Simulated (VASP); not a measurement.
The system is HfSi2B4.

```xyz
7
Lattice="-2.3379 2.3379 3.5259 2.3379 -2.3379 3.5259 2.3379 2.3379 -3.5259" Properties=species:S:1:pos:R:3 pbc="T T T"
Hf    0.0000    0.0000    3.5259
Si    0.0000    0.0000    5.5723
Si    0.0000    0.0000    1.4796
B     0.0000    2.3379    1.7630
B     2.3379    0.0000    1.7630
B     0.0000    2.3379    0.0000
B     2.3379    0.0000    0.0000
```

The cell was generated, and may not be a known phase.

* Program: VASP 6.6.1
* Task: relaxation of cell and atoms
* Functional: PBE
* Potentials or basis: VASP PAW PBE potentials, release 64 (Hf_pv, Si, B)
* Cutoff: 500 eV
* k mesh: 5 × 5 × 5
* Occupations: gaussian, width 0.2 eV
* Spin: no spin polarisation

At the start: pressure 19.3 GPa; volume 11.01 Å³/atom.

Q: Where does the relaxation end?

A: Over 13 steps the energy falls by 826.7 meV/atom and the volume is 11.35 Å³/atom (+3.1 %); space group I4/mmm (No. 139, to 0.1 Å) before and after.

Step by step:
```
step  energy change (eV)  largest force (eV/Å)  pressure (GPa)  volume (Å³)
   1              0.0000               12.0968           19.29        77.09
   2             -2.2198                4.0425          -17.64        92.28
   3             -4.2817                1.9902          -15.14        85.16
   4             -4.3101                2.4224          -14.08        84.58
   5             -4.4817               11.1595           13.48        76.43
   6             -5.6393                1.1606           -3.72        79.67
   7             -5.6420                1.3495           -3.33        79.56
   8             -5.6953                1.6101            4.73        77.64
   9             -5.7800                0.2496            0.79        78.47
  10             -5.7800                0.2847            0.89        78.45
  11             -5.7846                0.2648            0.98        78.93
  12             -5.7857                0.0945            0.95        78.79
  13             -5.7870                0.0079           -0.33        79.45
```

Final structure:
```
Hf Si B
1.0
    -2.38208    2.38208    3.50027
     2.38208   -2.38208    3.50027
     2.38208    2.38208   -3.50027
Hf Si B
1 2 4
Direct
  0.50000 0.50000 0.00000
  0.85017 0.85017 0.00000
  0.14983 0.14983 0.00000
  0.75000 0.25000 0.50000
  0.25000 0.75000 0.50000
  0.50000 0.00000 0.50000
  0.00000 0.50000 0.50000
```

Time and hardware: the PBE cell relaxation behind this (7 atoms in its input) took 3.4 min on one MPI rank of Intel Xeon (Emerald Rapids). The command was `mpirun -np 1 vasp_std > vasp.out`. The host was shared with other jobs.
